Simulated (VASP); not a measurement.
# Al16Au in VASP: single point with r2SCAN

Aim: the single point of Al16Au with r2SCAN.

Program: VASP 6.6.1. These are calculated values, not measurements. Logs are shortened: lines on timing, memory, paths and dates and some standing lists are left out, and cuts for length are marked.

## 1. The cell of the first run

The cell holds a slab with vacuum, 17 atoms: a = 5.728 Å, b = 5.728 Å, c = 17.075 Å, α = 90.00°, β = 90.00°, γ = 90.00°.

## 2. Single point, r2SCAN

The input, POSCAR:

```
Al16Au
1.0
    5.7275650000      0.0000000000      0.0000000000
    0.0000000000      5.7275650000      0.0000000000
    0.0000000000      0.0000000000     17.0750000000
Al Au
16 1
Direct
    0.2499999564      0.2499999564      0.0585652123
    0.7500000436      0.2499999564      0.0585652123
    0.2499999564      0.7500000436      0.0585652123
    0.7500000436      0.7500000436      0.0585652123
    0.0028925032      0.0009250004      0.1781677892
    0.5056810355      0.0037778707      0.1773825476
    0.0031142379      0.4994031495      0.1782162811
    0.5053744480      0.4966714476      0.1774775403
    0.2622494900      0.2500711908      0.2927195315
    0.7588477826      0.2501275848      0.2914744363
    0.2642992266      0.7507464341      0.2877099854
    0.7569953375      0.7503871191      0.2918559883
    0.0319291008     -0.0138571976      0.4079529722
    0.5164135195     -0.0061612570      0.4134947584
    0.0336303473      0.5161617546      0.4071654466
    0.5175604293      0.5056068329      0.4137058858
    0.8202471731      0.2535189038      0.4970289898
```

The input, INCAR.step1:

```
ALGO = Normal
EDIFF = 1E-4
ENCUT = 520
GGA = PE
ISMEAR = 0
LASPH = T
LCHARG = F
LREAL = Auto
LWAVE = T
NBANDS = 44
NELM = 80
PREC = Accurate
SIGMA = 0.05
```

The input, INCAR.step2:

```
ALGO = Normal
EDIFF = 1E-6
ENCUT = 520
ISIF = 2
ISMEAR = 0
ISTART = 1
LASPH = T
LCHARG = F
LMIXTAU = T
LREAL = Auto
LWAVE = F
METAGGA = R2SCAN
NBANDS = 44
NELM = 80
PREC = Accurate
SIGMA = 0.05
```

The input, KPOINTS:

```
k-points
0
Gamma
  4 4 1
```

Potentials or basis: VASP PAW PBE potentials, release 64 (Al, Au).

Command:

```console
$ cat potpaw_PBE.64/Al/POTCAR potpaw_PBE.64/Au/POTCAR > POTCAR
$ cp INCAR.step1 INCAR
$ mpirun -np 1 vasp_std > vasp.out
$ cp INCAR.step2 INCAR
$ mpirun -np 1 vasp_std > vasp.out
```

OUTCAR:

```text
EDIFF = 1E-6
   ENCUT = 520
   ISIF = 2
   ISMEAR = 0
   ISTART = 1
   LASPH = T
   LREAL = Auto
   METAGGA = R2SCAN
   NELM = 80
   PREC = Accurate

 ion  position               nearest neighbor table
   1  0.250  0.250  0.059-   2 2.86   3 2.86   2 2.86   3 2.86   5 2.87   7 2.87   6 2.87   8 2.87

   2  0.750  0.250  0.059-   6 2.84   8 2.84   1 2.86   4 2.86   4 2.86   1 2.86   5 2.88   7 2.88

   3  0.250  0.750  0.059-   1 2.86   4 2.86   4 2.86   1 2.86   7 2.87   5 2.87   8 2.89   6 2.89
[... 12 lines left out ...]
                            11 2.87  10 2.88  14 2.92  16 2.92
  10  0.759  0.250  0.291-   5 2.78   7 2.78   6 2.81   8 2.81   9 2.84  12 2.86  12 2.87   9 2.88
                            16 2.90  14 2.90  13 2.95  15 2.95
  11  0.264  0.751  0.288-   6 2.75   8 2.75  15 2.78   5 2.79  13 2.79   7 2.79  12 2.82   9 2.86
                             9 2.87  12 2.91  14 2.94  16 2.95
  12  0.757  0.750  0.292-   5 2.79   7 2.80  11 2.82   6 2.83   8 2.83  14 2.86  16 2.86  15 2.86
                            10 2.86  10 2.87  13 2.87  11 2.91
  13  0.032  0.986  0.408-  17 2.48  15 2.69  14 2.78  11 2.79   9 2.81  12 2.87  10 2.95  14 2.95
                            15 3.04
  14  0.516  0.994  0.413-  17 2.70  13 2.78  16 2.80  12 2.86  10 2.90   9 2.92  16 2.93  11 2.94
                            13 2.95
  15  0.034  0.516  0.407-  17 2.47  13 2.69  16 2.77  11 2.78   9 2.80  12 2.86  10 2.95  16 2.96
                            13 3.04
  16  0.518  0.506  0.414-  17 2.67  15 2.77  14 2.80  12 2.86  10 2.90   9 2.92  14 2.93  11 2.95
                            15 2.96
  17  0.820  0.254  0.497-  15 2.47  13 2.48  16 2.67  14 2.70

  LATTYP: Found a simple tetragonal cell.
 ALAT       =     5.7275650000
 C/A-ratio  =     2.9811970707

  Lattice vectors:

 A1 = (   5.7275650000,   0.0000000000,   0.0000000000)
 A2 = (   0.0000000000,   5.7275650000,   0.0000000000)
 A3 = (   0.0000000000,   0.0000000000,  17.0750000000)

Analysis of symmetry for initial positions (statically):
=====================================================================
 Subroutine PRICEL returns:
 Original cell was already a primitive cell.

 Routine SETGRP: Setting up the symmetry group for a
 simple tetragonal supercell.

 Subroutine GETGRP returns: Found  1 space group operations
 (whereof  1 operations were pure point group operations)
 out of a pool of 16 trial point group operations.

The static configuration has the point symmetry C_1 .

Analysis of symmetry for dynamics (positions and initial velocities):
=====================================================================
 Subroutine PRICEL returns:
 Original cell was already a primitive cell.

 Routine SETGRP: Setting up the symmetry group for a
 simple tetragonal supercell.

 Subroutine GETGRP returns: Found  1 space group operations
 (whereof  1 operations were pure point group operations)
 out of a pool of 16 trial point group operations.

The dynamic configuration has the point symmetry C_1 .

 Subroutine INISYM returns: Found  1 space group operations
 (whereof  1 operations are pure point group operations),
 and found     1 'primitive' translations

----------------------------------------------------------------------------------------

                                     Primitive cell

  volume of cell :     560.1454

  direct lattice vectors                    reciprocal lattice vectors
     5.727565000  0.000000000  0.000000000     0.174594265  0.000000000  0.000000000
     0.000000000  5.727565000  0.000000000     0.000000000  0.174594265  0.000000000
     0.000000000  0.000000000 17.075000000     0.000000000  0.000000000  0.058565154

  length of vectors
     5.727565000  5.727565000 17.075000000     0.174594265  0.174594265  0.058565154

  position of ions in fractional coordinates (direct lattice)
     0.249999956  0.249999956  0.058565212
     0.750000044  0.249999956  0.058565212
     0.249999956  0.750000044  0.058565212
     0.750000044  0.750000044  0.058565212
     0.002892503  0.000925000  0.178167789
     0.505681035  0.003777871  0.177382548
[... 9 lines left out ...]
     0.517560429  0.505606833  0.413705886
     0.820247173  0.253518904  0.497028990

  ion indices of the primitive-cell ions
   primitive index   ion index
                 1           1
                 2           2
                 3           3
                 4           4
                 5           5
                 6           6
[... 9 lines left out ...]
                16          16
                17          17

----------------------------------------------------------------------------------------

 KPOINTS: k-points

Automatic generation of k-mesh.
 Grid dimensions read from file:
 generate k-points for:    4    4    1

 Generating k-lattice:

  Cartesian coordinates                     Fractional coordinates (reciprocal lattice)
     0.043648566  0.000000000  0.000000000     0.250000000  0.000000000  0.000000000
     0.000000000  0.043648566  0.000000000     0.000000000  0.250000000  0.000000000
     0.000000000  0.000000000  0.058565154     0.000000000  0.000000000  1.000000000

  Length of vectors
     0.043648566  0.043648566  0.058565154

  Shift w.r.t. Gamma in fractional coordinates (k-lattice)
     0.000000000  0.000000000  0.000000000

 Subroutine IBZKPT returns following result:
 ===========================================

 Found     10 irreducible k-points:

 Following reciprocal coordinates:
            Coordinates               Weight
  0.000000  0.000000  0.000000      1.000000
  0.250000  0.000000  0.000000      2.000000
  0.000000  0.250000  0.000000      2.000000
  0.500000  0.000000  0.000000      1.000000
  0.000000  0.500000  0.000000      1.000000
  0.250000  0.250000  0.000000      2.000000
 -0.250000  0.250000  0.000000      2.000000
  0.500000  0.250000  0.000000      2.000000
 -0.250000  0.500000  0.000000      2.000000
  0.500000  0.500000  0.000000      1.000000
   k-points           NKPTS =     10   k-points in BZ     NKDIM =     10   number of bands    NBANDS=     44
   number of dos      NEDOS =    301   number of ions     NIONS =     17
   total plane-waves  NPLWV = 294912
   dimension x,y,z NGX =    48 NGY =   48 NGZ =  128
   dimension x,y,z NGXF=    96 NGYF=   96 NGZF=  256
   ions per type =              16   1
   NGX,Y,Z   is equivalent  to a cutoff of  13.93, 13.93, 12.46 a.u.
   NGXF,Y,Z  is equivalent  to a cutoff of  27.86, 27.86, 24.92 a.u.
 SYSTEM =  unknown system
   PREC   = accura    normal or accurate (medium, high low for compatibility)
   ISTART =      1    job   : 0-new  1-cont  2-samecut
   ICHARG =      0    charge: 1-file 2-atom 10-const
   ISPIN  =      1    spin polarized calculation?
   LNONCOLLINEAR =      F non collinear calculations
   LSORBIT =      F    spin-orbit coupling
   LASPH  =      T    aspherical Exc in radial PAW
   ENCUT  =  520.0 eV  38.22 Ry    6.18 a.u.  10.65 10.65 31.75*2*pi/ulx,y,z
   NELM   =     80;   NELMIN=  2; NELMDL=  0     # of ELM steps
   EDIFF  = 0.1E-05   stopping-criterion for ELM
   LREAL  =      T    real-space projection
   EDIFFG = 0.1E-04   stopping-criterion for IOM
   NSW    =      0    number of steps for IOM
   IBRION =     -1    ionic relax: 0-MD 1-quasi-New 2-CG
   NFREE  =      0    steps in history (QN), initial steepest desc. (CG)
   ISIF   =      2    stress and relaxation
   ISYM   =      2    0-nonsym 1-usesym 2-fastsym
   POTIM  = 0.5000    time-step for ionic-motion
   TEBEG  =    0.0;   TEEND  =   0.0 temperature during run
   PSTRESS=    0.0 pullay stress
   NELECT =      59.0000    total number of electrons
   NUPDOWN=      -1.0000    fix difference up-down
   EMIN   =  10.00;   EMAX   =-10.00  energy-range for DOS
   EFERMI =   0.00;   METHOD = LEGACY
   ISMEAR =     0;   SIGMA  =   0.05  broadening in eV -4-tet -1-fermi 0-gaus
   EFERMI_NEDOS =   21; number of points for ismear=-14 and -15
   IALGO  =     38    algorithm
   IMIX   =      4    mixing-type and parameters
     AMIX     =   0.40;   BMIX     =  1.00
     AMIX_MAG =   1.60;   BMIX_MAG =  1.00
  volume/ion in A,a.u.               =      32.95       222.36
  Fermi-wavevector in a.u.,A,eV,Ry     =   0.773141  1.461024  8.132837  0.597747
  Thomas-Fermi vector in A             =   1.874922
   LORBIT       =      0    0 simple, 1 ext, 2 COOP (PROOUT), +10 PAW based schemes
   METAGGA = R2SCAN    functional components
   LHFCALC =     F    Hartree Fock is set to
   AEXX    =    0.0000 exact exchange contribution
   IVDW    =     0    specifies the selected vdW correction
   LEPSILON=     F    determine dielectric tensor
   LRPA    =     F    only Hartree local field effects (RPA)
 non-spin polarized calculation
 Gauss-broadening in eV      SIGMA  =   0.05
  energy-cutoff  :      520.00
  volume of cell :      560.15
 maximum number of plane-waves:     15106
 NGX is ok and might be reduce to    48

 number of electron      59.0000000 magnetization

 Free energy of the ion-electron system (eV)
  ---------------------------------------------------
  ext. energy  EPLUGINS =         0.00000000
  ---------------------------------------------------
  free energy    TOTEN  =      -154.21263428 eV

  energy without entropy =     -154.20664931  energy(sigma->0) =     -154.20964180

 E-fermi :   1.9593     XC(G=0):  -6.5847

 val. band max:        1.9353400464   @ k =  -0.2500   0.2500   0.0000
 cond. band min:       2.0587352710   @ k =   0.0000   0.2500   0.0000
 fundamental gap:      0.1233952245
 Fermi energy:         1.9592716339

 k-point     1 :       0.0000    0.0000    0.0000
  band No.  band energies     occupation
      1      -9.4531      2.00000
      2      -7.9955      2.00000
      3      -5.9348      2.00000
      4      -4.8684      2.00000
      5      -4.8411      2.00000
      6      -4.8123      2.00000
[... 429 lines left out ...]
     40       4.5589      0.00000
     41       4.5644      0.00000
 [bands above 41 left out]

------------------------ aborting loop because EDIFF is reached ----------------------------------------

  FORCE on cell =-STRESS in cart. coord.  units (eV):
  Direction    XX          YY          ZZ          XY          YZ          ZX
  --------------------------------------------------------------------------------------
  -------------------------------------------------------------------------------------
  Total       -8.6718605     -8.1552243     -1.8946033     -0.0291950     -0.0704894     -2.1873063
  in kB      -24.8040216    -23.3262932     -5.4191116     -0.0835060     -0.2016200     -6.2563268
  external PRESSURE =     -17.8498088 kB  Pullay stress =       0.0000000 kB

 VOLUME and BASIS-vectors are now :
 -----------------------------------------------------------------------------
  energy-cutoff  :      520.00
  volume of cell :      560.15
      direct lattice vectors                 reciprocal lattice vectors
     5.727565000  0.000000000  0.000000000     0.174594265  0.000000000  0.000000000
     0.000000000  5.727565000  0.000000000     0.000000000  0.174594265  0.000000000
     0.000000000  0.000000000 17.075000000     0.000000000  0.000000000  0.058565154

 POSITION                                       TOTAL-FORCE (eV/Angst)
 -----------------------------------------------------------------------------------
      1.43189      1.43189      1.00000         0.024323      0.004239      0.065022
      4.29567      1.43189      1.00000         0.027543      0.001475      0.046048
      1.43189      4.29567      1.00000        -0.003462     -0.002083      0.038649
      4.29567      4.29567      1.00000         0.058790      0.000600      0.077014
      0.01657      0.00530      3.04222         0.008245      0.003704     -0.000357
      2.89632      0.02164      3.02881         0.016438     -0.017583      0.005277
[... 9 lines left out ...]
      2.96436      2.89590      7.06403         0.034439      0.035185      0.019787
      4.69802      1.45205      8.48677        -0.661251     -0.030309     -0.346222
 -----------------------------------------------------------------------------------
    total drift:                               -0.014008     -0.000618      0.000480

  FREE ENERGIE OF THE ION-ELECTRON SYSTEM (eV)
  ---------------------------------------------------
  free  energy   TOTEN  =      -154.2126342802 eV

  energy  without entropy=     -154.2066493131  energy(sigma->0) =     -154.20964180
```

Run time: 49 min. Hardware: 1 thread of Intel Xeon Platinum 8259CL at 2.50GHz (Skylake/Cascade Lake), shared host; peak memory 0.75 GiB.

Results:

```yaml
Free_energy: -154.2126 eV
Largest_force: 0.747 eV/Å
Band_gap_on_the_k_mesh: zero (an odd number of electrons rules out a gap without spin polarisation)
```

Forces on the atoms (eV/Å):
```
Al   0.024  0.004  0.065
Al   0.028  0.001  0.046
Al  -0.003 -0.002  0.039
Al   0.059  0.001  0.077
Al   0.008  0.004  0.000
Al   0.016 -0.018  0.005
Al   0.003 -0.004  0.000
Al   0.023  0.017  0.002
Al   0.048  0.003 -0.004
Al   0.045  0.004 -0.016
Al   0.040 -0.001 -0.017
Al   0.038 -0.001  0.036
Al   0.128  0.008  0.011
Al   0.054 -0.006  0.043
Al   0.115 -0.014  0.040
Al   0.034  0.035  0.020
Au  -0.661 -0.030 -0.346
```

Caveat: there is no dipole correction, which matters where the two faces differ; the PAW data sets were made with another functional, which shifts forces and pressure a little; spin-orbit coupling is left out, which moves the levels of the heavy elements.

The gap in the log of VASP goes by the Fermi energy; the results here count the filled bands.